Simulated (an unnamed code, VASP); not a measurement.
**One calculation of BeZn2Se3, two programs**

```
Be Zn Se
1.0
    -1.92645    1.92645    8.17324
     1.92645   -1.92645    8.17324
     1.92645    1.92645   -8.17324
Be Zn Se
1 2 3
Direct
  0.00000 0.00000 0.00000
  0.66667 0.66667 0.00000
  0.33333 0.33333 0.00000
  0.41667 0.91667 0.50000
  0.08333 0.58333 0.50000
  0.75000 0.25000 0.50000
```

Alike in both runs: task relaxation of cell and atoms; functional PBE; k mesh 6 × 6 × 6; occupations gaussian, width 0.1 eV; no spin polarisation.

```csv
,VASP,unnamed code
version,VASP 6.6.1,unnamed code
potentials or method,"VASP PAW PBE potentials, release 64 (Be, Zn, Se)","scalar-relativistic, plane waves, PAW"
plane-wave cutoff (eV),600,420
valence electrons in the cell,44,74
```

```csv
,VASP,unnamed code,unnamed code less VASP
"gap on the k mesh at the Fermi level, each at its own relaxed structure (eV)",1.83,1.83,+0.005
relaxed volume (Å³/atom),21.39,21.35,-0.036
relaxed length of the cell vector where the two differ most in proportion (Å),8.837,8.844,+0.0064
```

VASP's potentials hold 44 valence electrons a cell and the unnamed code's 74, so a difference there can come from the potentials and not from the codes.

How long it took:

|  | VASP | unnamed code |
| --- | --- | --- |
| wall time | not given | 164 s |
| run on | 1 core | 1 thread |
| processor | Intel Xeon 8259CL | Intel Xeon at 2.5 GHz (Skylake/Cascade Lake) |
| launch command | `mpirun -np 1 vasp_std > vasp.out` | `dft run input.yaml --threads 1 --pin off --max-ram 2560MiB --backend cpu --events-out ev --progress --plain --runs-dir out` |

Each run was timed once on a shared host, so it is rough. The unnamed code's time covers its whole relaxation, of 5 steps. The unnamed code was a development build. These times show the scale of the cost.
